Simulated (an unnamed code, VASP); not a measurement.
## One calculation of Ba2Br, two programs

```xyz
3
Lattice="4.7230 0.0000 0.0000 0.0000 4.7230 0.0000 0.0000 0.0000 6.4899" Properties=species:S:1:pos:R:3 pbc="T T T"
Ba    0.0000    0.0000    0.0000
Ba    2.3615    2.3615    3.2450
Br    2.3615    2.3615    0.0000
```

Alike in both runs: functional PBE; k mesh 4 × 4 × 4; occupations gaussian, width 0.1 eV; no spin polarisation.

The unnamed code relaxed the structure, and its values are those at the end. VASP's run is a single point on that final structure, the one shown.

```csv
,VASP,unnamed code
version,VASP 6.6.1,unnamed code
potentials or method,"VASP PAW PBE potentials, release 64 (Ba_sv, Br)","scalar-relativistic, plane waves, PAW"
plane-wave cutoff (eV),520,420
valence electrons in the cell,27,27
```

VASP gave:

```
gap on the k mesh at the Fermi level (eV) : none
pressure (GPa)                            : 0.5
```

Task: Which values does the unnamed code return?

Result: gap on the k mesh at the Fermi level (eV): none; pressure (GPa): 0.3.

A gap of «none» marks a metal or a gap that the smearing closes.

Spin-orbit coupling is off throughout.

How long it took:

- unnamed code: 11 s of wall time on 1 thread of an Intel Xeon Platinum 8259CL (Skylake/Cascade Lake), started by `dft run input.yaml --threads 1 --pin off --max-ram 2560MiB --backend cpu --events-out ev --progress --plain --runs-dir out`.

Each run was timed once on a shared host, so it is rough. The unnamed code's time covers its whole relaxation, of 2 steps. The unnamed code was a development build.
